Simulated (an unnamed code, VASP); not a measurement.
## Two plane-wave programs on Nb2H3

The input INCAR:

```
SYSTEM = Nb2H3
PREC     = Accurate       ! precision mode
ENCUT    = 520            ! plane-wave cutoff, eV
EDIFF    = 1E-7           ! SCF threshold, eV
ISMEAR   = 0              ! smearing method
SIGMA    = 0.1            ! smearing width, eV
LREAL    = .False.        ! projectors in reciprocal space
LASPH    = .True.         ! aspherical terms in the spheres
NELM     = 60             ! most SCF steps
ALGO     = Normal         ! electronic algorithm
ISIF     = 2              ! what is computed and relaxed
LWAVE    = .False.        ! write WAVECAR
LCHARG   = .False.        ! write CHGCAR
GGA      = PE             ! functional
NBANDS   = 40             ! bands
```

KPOINTS

```
regular mesh
0
Gamma
  4 4 4
  0 0 0
```

Contents of POSCAR:

```
Nb2H3
1.0
    4.4738426000      0.0000000000      0.0000000000
    0.0000000000      4.4738426000      0.0000000000
    0.0000000000      0.0000000000      6.1952191100
Nb H
4 6
Direct
    0.2333287800      0.2333287800      0.0000000000
    0.7666712200      0.7666712200      0.0000000000
    0.7666712200      0.2333287800      0.0000000000
    0.2333287800      0.7666712200      0.0000000000
    0.2923220600      0.2923220600      0.5000000000
    0.7076779400      0.7076779400      0.5000000000
    0.7076779400      0.2923220600      0.5000000000
    0.2923220600      0.7076779400      0.5000000000
    0.0000000000      0.5000000000      0.0000000000
    0.5000000000      0.0000000000      0.0000000000
```

Input for the unnamed code:

```yaml
crystal:
  lattice:
    - [4.4738426, 0.0, 0.0]
    - [0.0, 4.4738426, 0.0]
    - [0.0, 0.0, 6.19521911]
  atoms:
    - { symbol: Nb, position: [0.23332878, 0.23332878, 0.0] }
    - { symbol: Nb, position: [0.76667122, 0.76667122, 0.0] }
    - { symbol: Nb, position: [0.76667122, 0.23332878, 0.0] }
    - { symbol: Nb, position: [0.23332878, 0.76667122, 0.0] }
    - { symbol: H, position: [0.29232206, 0.29232206, 0.5] }
    - { symbol: H, position: [0.70767794, 0.70767794, 0.5] }
    - { symbol: H, position: [0.70767794, 0.29232206, 0.5] }
    - { symbol: H, position: [0.29232206, 0.70767794, 0.5] }
    - { symbol: H, position: [0.0, 0.5, 0.0] }
    - { symbol: H, position: [0.5, 0.0, 0.0] }
basis:
  ecutwfc: 420
kpoints:
  mp_grid: { grid: [4, 4, 4] }
hamiltonian:
  xc: pbe
scf:
  occupations: { method: gaussian, width: 0.1 }
  lower_state_search: "off"
output:
  forces: true
  stress: true
  eigenvalues: true
```

Alike in both runs: task single point; functional PBE; k mesh 4 × 4 × 4; occupations gaussian, width 0.1 eV; no spin polarisation.

|  | VASP | unnamed code |
| --- | --- | --- |
| version | VASP 6.6.1 | unnamed code |
| potentials or method | VASP PAW PBE potentials, release 64 (Nb_sv, H) | scalar-relativistic, plane waves, PAW |
| plane-wave cutoff (eV) | 520 | 420 |
| valence electrons in the cell | 58 | 58 |

VASP gave:

```
gap on the k mesh at the Fermi level (eV) : none
rms of the force components (eV/Å)        : 2.860
```

**Question.** Which values does the unnamed code return?

**Answer.** gap on the k mesh at the Fermi level (eV): none; rms of the force components (eV/Å): 2.843.

Atom by atom the forces differ by 0.017 eV/Å (rms over components). A gap of «none» marks a metal or a gap that the smearing closes. The functional is the same, so the differences come from potentials, cutoffs and numerics.

Cost of the runs:

- unnamed code: 5.4 s of wall time on 1 thread of an Arm Neoverse V1, started by `dft run input.yaml --threads 1 --pin off --max-ram 2560MiB --backend cpu --events-out ev --progress --plain --runs-dir out`.

Each time is that of a single run on a shared host, so it is rough. A run may also have computed things that aren't shown. The unnamed code was a development build. These times show the scale of the cost.
